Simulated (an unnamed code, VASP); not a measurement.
# One calculation of P, two programs

```xyz
1
Lattice="2.4439 0.0000 0.0000 0.0000 2.4439 0.0000 0.0000 0.0000 2.4439" Properties=species:S:1:pos:R:3 pbc="T T T"
P     0.0000    0.0000    0.0000
```

Alike in both runs: task relaxation of cell and atoms; functional PBE; k mesh 22 × 22 × 22; occupations gaussian, width 0.1 eV; no spin polarisation.

```csv
,VASP,unnamed code
version,VASP 6.6.1,unnamed code
potentials or method,"VASP PAW PBE potentials, release 64 (P)","scalar-relativistic, plane waves, PAW"
plane-wave cutoff (eV),600,420
valence electrons in the cell,5,5
```

|  | VASP | unnamed code | unnamed code less VASP |
| --- | --- | --- | --- |
| gap on the k mesh at the Fermi level, each at its own relaxed structure (eV) | none | none | - |
| relaxed volume (Å³/atom) | 14.56 | 14.60 | +0.039 |
| relaxed length of the cell vector where the two differ most in proportion (Å) | 2.442 | 2.444 | +0.0022 |

A gap of «none» marks a metal or a gap that the smearing closes.
